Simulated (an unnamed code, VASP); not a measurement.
**ScAl3 in VASP and in the unnamed code**

Contents of INCAR:

```
PREC = Accurate
ENCUT = 600
EDIFF = 1E-7
ISMEAR = 1
SIGMA = 0.05
LREAL = F
LASPH = T
NELM = 80
ALGO = Normal
ISIF = 3
LWAVE = F
LCHARG = F
GGA = PS
IBRION = 2
NSW = 80
EDIFFG = -0.01
```

Contents of KPOINTS:

```
Automatic mesh
0
Gamma
  6 6 6
```

File POSCAR:

```
ScAl3
1.0
    4.0878070000      0.0000000000      0.0000000000
    0.0000000000      4.0878070000      0.0000000000
    0.0000000000      0.0000000000      4.0878070000
Sc Al
1 3
Direct
    0.0000000000      0.0000000000      0.0000000000
    0.5000000000      0.0000000000      0.5000000000
    0.0000000000      0.5000000000      0.5000000000
    0.5000000000      0.5000000000      0.0000000000
```

Input for the unnamed code:

```yaml
crystal:
  lattice:
    - [4.087807, 0.0, 0.0]
    - [0.0, 4.087807, 0.0]
    - [0.0, 0.0, 4.087807]
  atoms:
    - { symbol: Sc, position: [0.0, 0.0, 0.0] }
    - { symbol: Al, position: [0.5, 0.0, 0.5] }
    - { symbol: Al, position: [0.0, 0.5, 0.5] }
    - { symbol: Al, position: [0.5, 0.5, 0.0] }
basis:
  ecutwfc: 510.0
kpoints:
  mp_grid:
    grid: [6, 6, 6]
hamiltonian:
  xc: pbesol
  dispersion: none
scf:
  occupations:
    method: methfessel_paxton
    width: 0.05
relax:
  max_steps: 60
  cell: {}
```

Alike in both runs: task relaxation of cell and atoms; functional PBEsol; k mesh 6 × 6 × 6; occupations methfessel-paxton of order 1, width 0.05 eV; no spin polarisation.

```csv
,VASP,unnamed code
version,VASP 6.6.1,unnamed code
potentials or method,"VASP PAW PBE potentials, release 64 (Sc_sv, Al), cutoff 600 eV","plane waves, PAW"
valence electrons in the cell,20,20
```

```csv
,VASP,unnamed code,unnamed code less VASP
relaxed volume (Å³/atom),16.88,16.85,-0.024
relaxed length of the cell vector where the two differ most in proportion (Å),4.072,4.070,-0.0019
```

VASP's potentials were made for PBE, not for PBEsol.

Cost of the runs:

- unnamed code: 5.3 s of wall time on 1 thread of an Arm Neoverse V2.

Each run was timed once on a shared host, so it is rough. The unnamed code's time covers its whole relaxation, of 4 steps. The unnamed code was a development build. These times show the scale of the cost.
